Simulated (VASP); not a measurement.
The system is SnO2.

```
Sn O
1.0
     2.83862   -1.62090    0.03634
     2.82718    1.60079    0.01766
    -1.96598   -0.04455    8.77833
Sn O
2 4
Direct
  0.31922 0.19371 0.74047
  0.74728 0.76704 0.23958
  0.96731 0.83895 0.64444
  0.09976 0.14722 0.35516
  0.49883 0.65536 0.86256
  0.53148 0.28428 0.13806
```

| Quantity | Value |
| --- | --- |
| Program | VASP 6.6.1 |
| Task | relaxation of cell and atoms |
| Functional | PBEsol |
| Potentials or basis | VASP PAW PBE potentials, release 64 (Sn_d, O) |
| Cutoff | 600 eV |
| k mesh | 6 × 6 × 2 |
| Occupations | fermi-dirac, width 0.05 eV |
| Spin | no spin polarisation |

At the start: pressure 9.6 GPa; volume 13.38 Å³/atom.

**Question.** How do energy, volume and symmetry change on relaxing?

**Answer.** Over 57 steps the energy falls by 348.3 meV/atom and the volume is 12.94 Å³/atom (-3.3 %); space group P1 (No. 1, to 0.1 Å) before, R-3m (No. 166, to 0.1 Å).

The path:
```tsv
step	energy change (eV)	largest force (eV/Å)	pressure (GPa)	volume (Å³)
1	0.0000	6.0773	9.58	80.28
3	-1.2128	1.7986	-7.59	84.58
5	-1.7641	1.8117	1.11	79.21
7	-1.9519	0.7120	1.14	78.79
9	-2.0112	0.4422	-0.49	79.68
11	-2.0245	0.2338	0.70	79.47
13	-2.0306	0.1382	-0.14	80.06
15	-2.0362	0.1250	-0.19	80.40
17	-2.0442	0.2540	0.50	80.62
19	-2.0606	0.2010	-0.22	82.04
21	-2.0701	0.0892	-0.40	82.56
23	-2.0716	0.0782	0.31	82.12
25	-2.0739	0.1354	-0.36	81.95
27	-2.0786	0.0831	-0.36	81.22
29	-2.0826	0.1899	-0.25	79.70
31	-2.0858	0.1159	0.14	78.55
33	-2.0866	0.0658	-0.09	78.38
35	-2.0872	0.0584	-0.11	78.30
37	-2.0878	0.0404	0.07	78.15
39	-2.0887	0.0714	-0.05	78.04
41	-2.0893	0.0784	0.05	77.85
43	-2.0896	0.0190	-0.02	77.87
45	-2.0897	0.0159	0.01	77.84
47	-2.0897	0.0173	0.04	77.81
49	-2.0897	0.0203	-0.08	77.84
51	-2.0898	0.0205	-0.05	77.81
53	-2.0899	0.0342	0.05	77.68
55	-2.0900	0.0147	0.01	77.65
57	-2.0900	0.0088	0.01	77.66
```

Final structure:
```xyz
6
Lattice="2.7890 -1.6091 0.0308 2.7878 1.6109 0.0253 -1.9509 0.0213 8.6298" Properties=species:S:1:pos:R:3 pbc="T T T"
Sn   -0.0403   -0.0570    6.4581
Sn    3.7258   -0.0688    2.1716
O     3.6874   -0.0573    5.5087
O    -0.0021   -0.0682    3.1211
O     1.8089   -0.0550    7.4634
O     1.8769   -0.0712    1.1667
```

Caveat: the PAW data sets were made with another functional, which shifts forces and pressure a little.

Run time: a run of the PBEsol cell relaxation behind this (6 atoms in its input) took 45 min (wall time) on one MPI rank of AMD EPYC (Zen 5). Launch command: `mpirun -np 1 vasp_std > vasp.out`. The host was shared, so the time is rough.
